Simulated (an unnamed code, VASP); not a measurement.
# Two plane-wave programs on H

```xyz
2
Lattice="-1.8549 1.8549 2.2856 1.8549 -1.8549 2.2856 1.8549 1.8549 -2.2856" Properties=species:S:1:pos:R:3 pbc="T T T"
H     0.0000    0.0000    4.1958
H     0.0000    0.0000    0.3753
```

Alike in both runs: task relaxation of cell and atoms; functional PBE; k mesh 8 × 8 × 8; no spin polarisation.

|  | VASP | unnamed code |
| --- | --- | --- |
| version | VASP 6.6.1 | unnamed code |
| potentials or method | VASP PAW PBE potentials, release 64 (H_h) | scalar-relativistic, plane waves, PAW |
| plane-wave cutoff (eV) | 1230 | 420 |
| occupations | gaussian, width 0.01 eV | fixed |
| valence electrons in the cell | 2 | 2 |

The unnamed code gave:

```
gap on the k mesh at the Fermi level, each at its own relaxed structure (eV)  : 9.29
relaxed volume (Å³/atom)                                                      : 15.94
relaxed length of the cell vector where the two differ most in proportion (Å) : 3.495
```

Problem. Estimate VASP's values.

Solution. gap on the k mesh at the Fermi level, each at its own relaxed structure (eV): 9.28; relaxed volume (Å³/atom): 15.73; relaxed length of the cell vector where the two differ most in proportion (Å): 3.479.

Noted on VASP's run: the relaxation stopped at its first step, so nothing moved.
